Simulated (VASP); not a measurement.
Input of a VASP 6.6.1 run:

The input INCAR:

```
SYSTEM = Ni
  PREC = Accurate
  ENCUT = 520
  EDIFF = 1E-6
  ISMEAR = -1
  SIGMA = 0.1
  LREAL = .False.
  LASPH = .True.
  NELM = 80
  ALGO = Normal
  ISIF = 2
  LWAVE = .False.
  LCHARG = .True.
  GGA = B5
  ALDAX = 1.0
  AGGAX = 1.0
  AGGAC = 1.0
  ALDAC = 0.0
  LELF = .True.
  LVHAR = .True.
  NBANDS = 50
```

KPOINTS

```
regular mesh
0
Gamma
  6 6 6
  0 0 0
```

Contents of POSCAR:

```
Ni
1.0
    4.5369555938      0.0000000000      0.0000000000
    0.0000000000      4.5369555938      0.0000000000
    0.0000000000      0.0000000000      4.5369555938
Ni
8
Direct
    0.0000000000      0.0000000000      0.0000000000
    0.5000000000      0.5000000000      0.5000000000
    0.2500000000      1.0000000000      0.5000000000
    0.7500000000      1.0000000000      0.5000000000
    0.5000000000      0.2500000000      0.0000000000
    0.5000000000      0.7500000000      0.0000000000
    1.0000000000      0.5000000000      0.2500000000
    0.0000000000      0.5000000000      0.7500000000
```

Potentials or basis: VASP PAW PBE potentials, release 64 (Ni).

Command:

```bash
$ cat potpaw_PBE.64/Ni/POTCAR > POTCAR
$ mpirun -np 1 vasp_std > vasp.out
```

(1) Predict the pressure.

(2) Estimate the band gap on the k mesh.

## Answers

(1) 0.1 GPa.

(2) zero (bands 40 and 41 overlap by 0.12 eV).

Caveat: the PAW data sets were made with another functional, which shifts forces and pressure a little; the run has no spin polarisation.

Run time: the BLYP single point behind this (8 atoms in its input) took 2 min on one MPI rank of Intel Xeon 8259CL. The host was shared with other jobs.
